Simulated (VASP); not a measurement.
# Co (P6_3/mmc) in VASP: further runs

Runs on Co. Level: LDA. Tasks: single point.

Everything below comes from runs of VASP 6.6.1. Logs are shortened: lines on timing, memory, paths and dates and some standing lists are left out, and cuts for length are marked.

## Step 1: The cell of the first run

Symmetry: P6_3/mmc, No. 194, hexagonal system. The conventional cell has a = 2.557 Å, b = 2.557 Å, c = 4.124 Å, α = 90.00°, β = 90.00°, γ = 120.00°. Co (site symmetry -6m2) has 12 Co at 2.54 to 2.56 Å within 3.3 Å.

## Step 2: Single point, LDA, collinear spin, ferromagnetic start (11.68 Å³/atom)

Contents of INCAR:

```
SYSTEM = Co
ALGO = Fast
EDIFF = 1E-6
ENCUT = 520
GGA = CA
ISIF = 2
ISMEAR = 0
ISPIN = 2
LASPH = .True.
LCHARG = .False.
LMAXMIX = 4
LORBIT = 11
LREAL = .False.
LWAVE = .False.
MAGMOM = 2.2 2.2
NBANDS = 20
NELM = 150
NUPDOWN = 4.4
PREC = Accurate
SIGMA = 0.15
```

Contents of KPOINTS:

```
k-points
0
Gamma
  24 24 12
  0 0 0
```

Contents of POSCAR:

```
Co
1.0
    2.5568267613      0.0000000000      0.0000000000
   -1.2784133806      2.2142769284      0.0000000000
    0.0000000000      0.0000000000      4.1243322745
Co
2
Direct
    0.6666666667      0.3333333333      0.2500000000
    0.3333333333      0.6666666667      0.7500000000
```

Potentials or basis: VASP PAW LDA potentials, release 64 (Co).

The run is started by

```
$ cat potpaw_LDA.64/Co/POTCAR > POTCAR
$ mpirun -np 1 vasp_std > vasp.out
```

OUTCAR:

```text
SYSTEM = Co
   EDIFF = 1E-6
   ENCUT = 520
   GGA = CA
   ISIF = 2
   ISMEAR = 0
   ISPIN = 2
   LASPH = .True.
   LORBIT = 11
   LREAL = .False.
   NELM = 150
   NUPDOWN = 4.4
   PREC = Accurate

 ion  position               nearest neighbor table
   1  0.667  0.333  0.250-   2 2.54   2 2.54   2 2.54   2 2.54   2 2.54   2 2.54
   2  0.333  0.667  0.750-   1 2.54   1 2.54   1 2.54   1 2.54   1 2.54   1 2.54

  LATTYP: Found a hexagonal cell.
 ALAT       =     2.5568267613
 C/A-ratio  =     1.6130667658

  Lattice vectors:

 A1 = (   2.5568267613,   0.0000000000,   0.0000000000)
 A2 = (  -1.2784133806,   2.2142769284,   0.0000000000)
 A3 = (   0.0000000000,   0.0000000000,   4.1243322745)

Analysis of symmetry for initial positions (statically):
=====================================================================
 Subroutine PRICEL returns:
 Original cell was already a primitive cell.

 Routine SETGRP: Setting up the symmetry group for a
 hexagonal supercell.

 Subroutine GETGRP returns: Found 24 space group operations
 (whereof 12 operations were pure point group operations)
 out of a pool of 24 trial point group operations.

The static configuration has the point symmetry D_3d.
 The point group associated with its full space group is D_6h.

Analysis of symmetry for dynamics (positions and initial velocities):
=====================================================================
 Subroutine PRICEL returns:
 Original cell was already a primitive cell.

 Routine SETGRP: Setting up the symmetry group for a
 hexagonal supercell.

 Subroutine GETGRP returns: Found 24 space group operations
 (whereof 12 operations were pure point group operations)
 out of a pool of 24 trial point group operations.

The dynamic configuration has the point symmetry D_3d.
 The point group associated with its full space group is D_6h.

Analysis of structural, dynamic, and magnetic symmetry:
=====================================================================
 Subroutine PRICEL returns:
 Original cell was already a primitive cell.

 Routine SETGRP: Setting up the symmetry group for a
 hexagonal supercell.

 Subroutine GETGRP returns: Found 24 space group operations
 (whereof 12 operations were pure point group operations)
 out of a pool of 24 trial point group operations.

The overall configuration has the point symmetry D_3d.
 The point group associated with its full space group is D_6h.

 Subroutine INISYM returns: Found 24 space group operations
 (whereof 12 operations are pure point group operations),
 and found     1 'primitive' translations

----------------------------------------------------------------------------------------

                                     Primitive cell

  volume of cell :      23.3500

  direct lattice vectors                    reciprocal lattice vectors
     2.556826761  0.000000000  0.000000000     0.391109799  0.225807348  0.000000000
    -1.278413381  2.214276928  0.000000000     0.000000000  0.451614695  0.000000000
     0.000000000  0.000000000  4.124332275     0.000000000  0.000000000  0.242463491

  length of vectors
     2.556826761  2.556826761  4.124332275     0.451614695  0.451614695  0.242463491

  position of ions in fractional coordinates (direct lattice)
     0.666666667  0.333333333  0.250000000
     0.333333333  0.666666667  0.750000000

  ion indices of the primitive-cell ions
   primitive index   ion index
                 1           1
                 2           2

----------------------------------------------------------------------------------------

 KPOINTS: k-points

Automatic generation of k-mesh.
 Grid dimensions read from file:
 generate k-points for:   24   24   12

 Generating k-lattice:

  Cartesian coordinates                     Fractional coordinates (reciprocal lattice)
     0.016296242  0.009408639  0.000000000     0.041666667  0.000000000  0.000000000
     0.000000000  0.018817279  0.000000000     0.000000000  0.041666667  0.000000000
     0.000000000  0.000000000  0.020205291     0.000000000  0.000000000  0.083333333

  Length of vectors
     0.018817279  0.018817279  0.020205291

  Shift w.r.t. Gamma in fractional coordinates (k-lattice)
     0.000000000  0.000000000  0.000000000

 Subroutine IBZKPT returns following result:
 ===========================================

 Found    427 irreducible k-points:

 Following reciprocal coordinates:
            Coordinates               Weight
  0.000000  0.000000  0.000000      1.000000
  0.041667  0.000000  0.000000      6.000000
  0.083333 -0.000000  0.000000      6.000000
  0.125000  0.000000  0.000000      6.000000
  0.166667  0.000000  0.000000      6.000000
  0.208333  0.000000  0.000000      6.000000
[... 16 lines left out ...]
  0.416667  0.041667  0.000000     12.000000
  0.458333  0.041667  0.000000     12.000000
 [... further k-points ...]
   k-points           NKPTS =    427   k-points in BZ     NKDIM =    427   number of bands    NBANDS=     20
   number of dos      NEDOS =    301   number of ions     NIONS =      2
   total plane-waves  NPLWV =  12800
   dimension x,y,z NGX =    20 NGY =   20 NGZ =   32
   dimension x,y,z NGXF=    40 NGYF=   40 NGZF=   64
   ions per type =               2
   NGX,Y,Z   is equivalent  to a cutoff of  13.00, 13.00, 12.90 a.u.
   NGXF,Y,Z  is equivalent  to a cutoff of  26.01, 26.01, 25.80 a.u.
 SYSTEM =  Co
   PREC   = accura    normal or accurate (medium, high low for compatibility)
   ISTART =      0    job   : 0-new  1-cont  2-samecut
   ICHARG =      2    charge: 1-file 2-atom 10-const
   ISPIN  =      2    spin polarized calculation?
   LNONCOLLINEAR =      F non collinear calculations
   LSORBIT =      F    spin-orbit coupling
   LASPH  =      T    aspherical Exc in radial PAW
   ENCUT  =  520.0 eV  38.22 Ry    6.18 a.u.   4.75  4.75  7.67*2*pi/ulx,y,z
   NELM   =    150;   NELMIN=  2; NELMDL= -5     # of ELM steps
   EDIFF  = 0.1E-05   stopping-criterion for ELM
   LREAL  =      F    real-space projection
   EDIFFG = 0.1E-04   stopping-criterion for IOM
   NSW    =      0    number of steps for IOM
   IBRION =     -1    ionic relax: 0-MD 1-quasi-New 2-CG
   NFREE  =      0    steps in history (QN), initial steepest desc. (CG)
   ISIF   =      2    stress and relaxation
   ISYM   =      2    0-nonsym 1-usesym 2-fastsym
   POTIM  = 0.5000    time-step for ionic-motion
   TEBEG  =    0.0;   TEEND  =   0.0 temperature during run
   PSTRESS=    0.0 pullay stress
   NELECT =      18.0000    total number of electrons
   NUPDOWN=       4.4000    fix difference up-down
   EMIN   =  10.00;   EMAX   =-10.00  energy-range for DOS
   EFERMI =   0.00;   METHOD = LEGACY
   ISMEAR =     0;   SIGMA  =   0.15  broadening in eV -4-tet -1-fermi 0-gaus
   EFERMI_NEDOS =   21; number of points for ismear=-14 and -15
   IALGO  =     68    algorithm
   IMIX   =      4    mixing-type and parameters
     AMIX     =   0.40;   BMIX     =  1.00
     AMIX_MAG =   1.60;   BMIX_MAG =  1.00
  volume/ion in A,a.u.               =      11.68        78.79
  Fermi-wavevector in a.u.,A,eV,Ry     =   1.501078  2.836627 30.657141  2.253236
  Thomas-Fermi vector in A             =   2.612496
   LORBIT       =     11    0 simple, 1 ext, 2 COOP (PROOUT), +10 PAW based schemes
   GGA     = CA    functional components
   LHFCALC =     F    Hartree Fock is set to
   AEXX    =    0.0000 exact exchange contribution
   IVDW    =     0    specifies the selected vdW correction
   LEPSILON=     F    determine dielectric tensor
   LRPA    =     F    only Hartree local field effects (RPA)
 spin polarized calculation
 RMM-DIIS sequential band-by-band and
 Gauss-broadening in eV      SIGMA  =   0.15
  energy-cutoff  :      520.00
  volume of cell :       23.35
 maximum number of plane-waves:       651
 NGX is ok and might be reduce to    20
   NGX =  9   NGY =  9   NGZ = 15

 number of electron      18.0000013 magnetization       4.4000004

 Free energy of the ion-electron system (eV)
  ---------------------------------------------------
  ext. energy  EPLUGINS =         0.00000000
  ---------------------------------------------------
  free energy    TOTEN  =       -15.33381165 eV

  energy without entropy =      -15.30657180  energy(sigma->0) =      -15.32019172

 E-fermi :   8.6193     XC(G=0): -13.3298

 val. band max:       10.5986422791   @ k =   0.4583   0.0000   0.4167
 cond. band min:       8.6212075342   @ k =   0.2917   0.2500   0.4167
 fundamental gap:     -1.9774347449
 Fermi energy:        10.6015506044

 spin component 1

 k-point     1 :       0.0000    0.0000    0.0000
  band No.  band energies     occupation
      1       0.2807      1.00000
      2       3.9012      1.00000
      3       6.1577      1.00000
      4       6.1577      1.00000
      5       6.1718      1.00000
      6       6.4321      1.00000
[... 12 lines left out ...]
     19      33.2949      0.00000
     20      33.4568      0.00000
[... 507 lines left out ...]
 k-point    24 :       0.4583    0.0417    0.0000
  band No.  band energies     occupation
      1       4.2361      1.00000
      2       4.3049      1.00000
      3       4.5437      1.00000
      4       6.0055      1.00000
      5       6.2459      1.00000
      6       6.2529      1.00000
[... 12 lines left out ...]
     19      30.0192      0.00000
     20      31.8246      0.00000

 [... further k-points ...]

 spin component 2

 k-point     1 :       0.0000    0.0000    0.0000
  band No.  band energies     occupation
      1       0.7249      1.00000
      2       5.1902      1.00000
      3       8.0613      1.00000
      4       8.0743      1.00000
      5       8.0743      1.00000
      6       8.3967      0.98207
[... 12 lines left out ...]
     19      34.0241      0.00000
     20      34.0241      0.00000
[... 507 lines left out ...]
 k-point    24 :       0.4583    0.0417    0.0000
  band No.  band energies     occupation
      1       5.4668      1.00000
      2       5.8399      1.00000
      3       6.1147      1.00000
      4       7.3778      1.00000
      5       7.9230      1.00000
      6       8.0531      1.00000
[... 12 lines left out ...]
     19      30.7387      0.00000
     20      32.4831      0.00000

 [... further k-points ...]

------------------------ aborting loop because EDIFF is reached ----------------------------------------

  FORCE on cell =-STRESS in cart. coord.  units (eV):
  Direction    XX          YY          ZZ          XY          YZ          ZX
  --------------------------------------------------------------------------------------
  -------------------------------------------------------------------------------------
  Total       -2.7963724     -2.7963724     -2.3588000     -0.0000000      0.0000000      0.0000000
  in kB     -191.8751374   -191.8751374   -161.8507868     -0.0000000      0.0000000      0.0000000
  external PRESSURE =    -181.8670205 kB  Pullay stress =       0.0000000 kB

 VOLUME and BASIS-vectors are now :
 -----------------------------------------------------------------------------
  energy-cutoff  :      520.00
  volume of cell :       23.35
      direct lattice vectors                 reciprocal lattice vectors
     2.556826761  0.000000000  0.000000000     0.391109799  0.225807348  0.000000000
    -1.278413381  2.214276928  0.000000000     0.000000000  0.451614695  0.000000000
     0.000000000  0.000000000  4.124332275     0.000000000  0.000000000  0.242463491

 POSITION                                       TOTAL-FORCE (eV/Angst)
 -----------------------------------------------------------------------------------
      1.27841      0.73809      1.03108         0.000000      0.000000      0.000000
     -0.00000      1.47618      3.09325        -0.000000     -0.000000      0.000000
 -----------------------------------------------------------------------------------
    total drift:                               -0.000000      0.000000     -0.000000

  FREE ENERGIE OF THE ION-ELECTRON SYSTEM (eV)
  ---------------------------------------------------
  free  energy   TOTEN  =       -15.3338116469 eV

  energy  without entropy=      -15.3065718018  energy(sigma->0) =      -15.32019172

 total charge

# of ion       s       p       d       tot
------------------------------------------
    1        0.482   0.500   7.148   8.130
    2        0.482   0.500   7.148   8.130
--------------------------------------------------
tot          0.964   1.000  14.297  16.261

 magnetization (x)

# of ion       s       p       d       tot
------------------------------------------
    1        0.016   0.039   2.101   2.156
    2        0.016   0.039   2.101   2.156
--------------------------------------------------
tot          0.031   0.078   4.201   4.311
```

Run time: 2.7 min. Hardware: 1 thread of Intel Xeon 6975P-C (Granite Rapids), shared host; peak memory 0.35 GiB.

What came out:

```
Free energy                                           : -15.3338 eV
Pressure                                              : -18.2 GPa
Net moment                                            : 4.40 μB per cell
Site moments                                          : Co +2.16 μB
Valence electrons inside the program's atomic spheres : Co 8.13
```

Caveat: the cell stands under tension; the total moment is fixed, so each spin has its own Fermi level and the state may be an excited one.

## Step 3: Single point, LDA, collinear spin, ferromagnetic start (11.68 Å³/atom)

Contents of INCAR:

```
PREC = Accurate
ENCUT = 520
EDIFF = 1E-6
ISMEAR = 0
SIGMA = 0.15
LREAL = False
LASPH = True
NELM = 150
ALGO = Normal
ISIF = 2
LWAVE = False
LCHARG = True
ISPIN = 2
MAGMOM = 1.375 1.375
LORBIT = 11
NUPDOWN = 2.75
LMAXMIX = 4
GGA = CA
LELF = True
LVHAR = True
NBANDS = 20
```

Contents of KPOINTS:

```
regular mesh
0
Gamma
  24 24 12
```

POSCAR is that of step 2.

Potentials or basis: VASP PAW LDA potentials, release 64 (Co).

The run is started by

```
$ cat potpaw_LDA.64/Co/POTCAR > POTCAR
$ mpirun -np 1 vasp_std > vasp.out
```

Run time: 2.3 min. Hardware: 1 thread of Intel Xeon 6975P-C (Granite Rapids), shared host; peak memory 0.35 GiB.

The run converged. Its results:

* Free energy: -15.8430 eV
* Pressure: -31.9 GPa
* Net moment: 2.75 μB per cell
* Site moments: Co +1.39 μB
* Valence electrons inside the program's atomic spheres: Co 8.15

Stress tensor (GPa, compression positive):
```
-31.55   0.00   0.00
  0.00 -31.55   0.00
  0.00   0.00 -32.71
```

Caveat: the cell stands under tension; the total moment is fixed, so each spin has its own Fermi level and the state may be an excited one.

(Part 1 of 2 ends here.)
